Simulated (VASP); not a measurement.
Input of a VASP 6.6.1 run:

The input POSCAR:

```
K2TiH6
1.0
    2.6877370000      4.6552950000      0.0000000000
   -2.6877370000      4.6552950000      0.0000000000
    0.0000000000      0.0000000000      4.3708410000
K Ti H
2 1 6
Direct
    0.3333300000      0.3333400000      0.6925400000
    0.6666700000      0.6666600000      0.3074600000
    0.0000000000      0.0000000000      0.0000000000
    0.1554900000      0.1555000000      0.2223700000
    0.6890100000      0.1554900000      0.2223700000
    0.1555000000      0.6890100000      0.2223700000
    0.3109900000      0.8445000000      0.7776300000
    0.8445000000      0.8445100000      0.7776300000
    0.8445100000      0.3109900000      0.7776300000
```

INCAR.step1

```
PREC = Accurate
ENCUT = 550
ISMEAR = 0
SIGMA = 0.0357
LREAL = False
LASPH = True
NELM = 120
NBANDS = 28
NELECT = 37.0
ISYM = -1
GGA = PE
ALGO = Normal
EDIFF = 1E-5
LWAVE = True
LCHARG = False
GGA_COMPAT = False
KPAR = 1
```

Contents of INCAR.step2:

```
PREC = Accurate
ENCUT = 550
EDIFF = 1E-6
ISMEAR = 0
SIGMA = 0.0357
LREAL = False
LASPH = True
NELM = 120
ALGO = Normal
ISIF = 2
LWAVE = False
LCHARG = False
METAGGA = R2SCAN
LMIXTAU = True
NBANDS = 28
NELECT = 37.0
ISYM = -1
ISTART = 1
GGA_COMPAT = False
KPAR = 1
```

File KPOINTS:

```
explicit points
63
Reciprocal
  0.10000000   0.10000000   0.10000000 2
  0.10000000   0.10000000   0.30000000 2
  0.10000000   0.10000000   0.50000000 2
  0.10000000   0.10000000   0.70000000 2
  0.10000000   0.10000000   0.90000000 2
  0.10000000   0.30000000   0.10000000 2
  0.10000000   0.30000000   0.30000000 2
  0.10000000   0.30000000   0.50000000 2
  0.10000000   0.30000000   0.70000000 2
  0.10000000   0.30000000   0.90000000 2
  0.10000000   0.50000000   0.10000000 2
  0.10000000   0.50000000   0.30000000 2
  0.10000000   0.50000000   0.50000000 2
  0.10000000   0.50000000   0.70000000 2
  0.10000000   0.50000000   0.90000000 2
  0.10000000   0.70000000   0.10000000 2
  0.10000000   0.70000000   0.30000000 2
  0.10000000   0.70000000   0.50000000 2
  0.10000000   0.70000000   0.70000000 2
  0.10000000   0.70000000   0.90000000 2
  0.10000000   0.90000000   0.10000000 2
  0.10000000   0.90000000   0.30000000 2
  0.10000000   0.90000000   0.50000000 2
  0.10000000   0.90000000   0.70000000 2
  0.10000000   0.90000000   0.90000000 2
  0.30000000   0.10000000   0.10000000 2
  0.30000000   0.10000000   0.30000000 2
  0.30000000   0.10000000   0.50000000 2
  0.30000000   0.10000000   0.70000000 2
  0.30000000   0.10000000   0.90000000 2
  0.30000000   0.30000000   0.10000000 2
  0.30000000   0.30000000   0.30000000 2
  0.30000000   0.30000000   0.50000000 2
  0.30000000   0.30000000   0.70000000 2
  0.30000000   0.30000000   0.90000000 2
  0.30000000   0.50000000   0.10000000 2
  0.30000000   0.50000000   0.30000000 2
  0.30000000   0.50000000   0.50000000 2
  0.30000000   0.50000000   0.70000000 2
  0.30000000   0.50000000   0.90000000 2
  0.30000000   0.70000000   0.10000000 2
  0.30000000   0.70000000   0.30000000 2
  0.30000000   0.70000000   0.50000000 2
  0.30000000   0.70000000   0.70000000 2
  0.30000000   0.70000000   0.90000000 2
  0.30000000   0.90000000   0.10000000 2
  0.30000000   0.90000000   0.30000000 2
  0.30000000   0.90000000   0.50000000 2
  0.30000000   0.90000000   0.70000000 2
  0.30000000   0.90000000   0.90000000 2
  0.50000000   0.10000000   0.10000000 2
  0.50000000   0.10000000   0.30000000 2
  0.50000000   0.10000000   0.50000000 2
  0.50000000   0.10000000   0.70000000 2
  0.50000000   0.10000000   0.90000000 2
  0.50000000   0.30000000   0.10000000 2
  0.50000000   0.30000000   0.30000000 2
  0.50000000   0.30000000   0.50000000 2
  0.50000000   0.30000000   0.70000000 2
  0.50000000   0.30000000   0.90000000 2
  0.50000000   0.50000000   0.10000000 2
  0.50000000   0.50000000   0.30000000 2
  0.50000000   0.50000000   0.50000000 1
```

Potentials or basis: VASP PAW PBE potentials, release 64 (K_sv, Ti_sv, H).

Command:

```console
$ cat potpaw_PBE.64/K_sv/POTCAR potpaw_PBE.64/Ti_sv/POTCAR potpaw_PBE.64/H/POTCAR > POTCAR
$ cp INCAR.step1 INCAR
$ mpirun -np 4 vasp_std > vasp.out
$ cp INCAR.step2 INCAR
$ mpirun -np 4 vasp_std > vasp.out
```

Q: Predict the largest force.

A: 0.907 eV/Å.

Forces in eV/Å, atoms in the order of the input:
```
K    0.000  0.000  0.013
K    0.000  0.000 -0.013
Ti   0.000  0.000  0.000
H    0.000  0.846  0.325
H   -0.733 -0.424  0.324
H    0.733 -0.424  0.324
H    0.733  0.424 -0.324
H    0.000 -0.846 -0.325
H   -0.733  0.424 -0.324
```

Caveat: the cell carries a net charge on a neutralising background, which shifts energy and pressure; the PAW data sets were made with another functional, which shifts forces and pressure a little; an odd number of electrons without spin polarisation forces a metal; a magnetic or distorted state may lie lower.

The r2SCAN single point behind this (9 atoms in its input) needed 6.2 min on 4 MPI ranks of Intel Xeon Platinum 8375C (Ice Lake). The host was shared, so the time is rough.
